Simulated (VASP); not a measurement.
TePb: electric field gradients with PBE

Crystal: TePb.

```xyz
2
Lattice="0.0000 3.1302 3.2270 3.1302 0.0000 3.2270 3.1302 3.1302 0.0000" Properties=species:S:1:pos:R:3 pbc="T T T"
Te    3.1302    3.1302    3.2270
Pb    0.0000    0.0000    0.0000
```

This cell differs from its parent crystal: x and y stretched by -3 %, z held.

```json
{"Program": "VASP 6.6.1", "Task": "electric field gradients", "Functional": "PBE", "Potentials or basis": "VASP PAW PBE potentials, release 64 (Te, Pb_d)", "Cutoff": "520 eV", "k mesh": "10 × 10 × 10", "Occupations": "fermi-dirac, width 0.03 eV", "Spin": "no spin polarisation", "Dipole correction": "no", "Further INCAR settings": "ALGO = Normal; EDIFF = 1e-08; NBANDS = 17"}
```

```json
{
 "Pressure": "5.8 GPa",
 "Band gap on the k mesh": "0.52 eV",
 "Largest electric field gradient by atom": "Te +16.3; Pb +103.5 V/Å²"
}
```

Stress tensor (GPa, compression positive):
```
7.36 0.00 0.00
0.00 7.36 0.00
0.00 0.00 2.66
```

Levels at points of the mesh, in eV from the valence-band top:
| k point | band 7 | band 8 | band 9 | band 10 | band 11 | band 12 | band 13 | band 14 |
| --- | --- | --- | --- | --- | --- | --- | --- | --- |
| (0.00, 0.00, 0.00) | -5.46 | -1.76 | -1.76 | -1.45 | 3.61 | 4.34 | 4.34 | 5.47 |
| (0.50, 0.00, 0.00) | -9.01 | -1.21 | -1.09 | 0.00 | 0.52 | 1.02 | 1.12 | 8.41 |
| (0.50, 0.50, 0.00) | -7.27 | -5.04 | -3.19 | -3.19 | 3.02 | 5.76 | 5.76 | 6.74 |
| (0.50, 0.00, 0.50) | -7.53 | -5.10 | -3.44 | -3.10 | 2.92 | 5.22 | 6.03 | 7.19 |

Electric field gradients, principal values (V/Å²):
| atom | least | middle | greatest (by size) |
| --- | --- | --- | --- |
| 1 Te | -8.128 | -8.129 | 16.257 |
| 2 Pb | -51.767 | -51.770 | 103.536 |

It took 95 s on 1 thread of Intel(R) Xeon(R) 6975P-C (Granite Rapids) (shared host), peak memory 0.28 GiB.

Caveat: the cell differs from its parent crystal (x and y stretched by -3 %, z held); the cell stands under pressure; without QUAD_EFG the Cq values of the log hold for a quadrupole moment of 1 mb, not for the nuclei; spin-orbit coupling is left out, which moves the levels of the heavy elements. A k mesh can miss the band edges.
